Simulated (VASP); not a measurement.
A run of VASP 6.6.1 is set up as follows.

INCAR

```
SYSTEM = SrO
PREC = Accurate ; ENCUT = 600
EDIFF = 1E-6 ; ISMEAR = 0
SIGMA = 0.02 ; LREAL = .FALSE.
LASPH = .TRUE. ; NELM = 120
ALGO = Normal ; ISIF = 2
LWAVE = .FALSE. ; LCHARG = .FALSE.
GGA = PE ; NBANDS = 24
GGA_COMPAT = .FALSE.
```

Contents of KPOINTS:

```
Automatic mesh
0
G
  6 6 6
  0 0 0
```

Contents of POSCAR:

```
SrO
1.0
    3.6978439527      0.0000000000      0.0000000000
    0.0000000000      3.6978439527      0.0000000000
    0.0000000000      0.0000000000      5.1752981236
Sr O
2 2
Direct
    0.0000000000      0.0000000000      0.0000000000
    0.5000000000      0.5000000000      0.5000000000
    0.5000000000      0.5000000000      0.0000000000
    0.0000000000      1.0000000000      0.5000000000
```

Potentials or basis: VASP PAW PBE potentials, release 64 (Sr_sv, O).

Launch:

```sh
$ cat potpaw_PBE.64/Sr_sv/POTCAR potpaw_PBE.64/O/POTCAR > POTCAR
$ mpirun -np 1 vasp_std > vasp.out
```

(1) What does it give for the band gap on the k mesh?

(2) What does it give for the pressure?

## Answers

(1) 3.24 eV.

(2) -0.4 GPa.

Time and hardware: the PBE single point behind this (4 atoms in its input) took 81 s (wall time) on one MPI rank of Intel Xeon 8481C. The host was shared, so the time is rough.
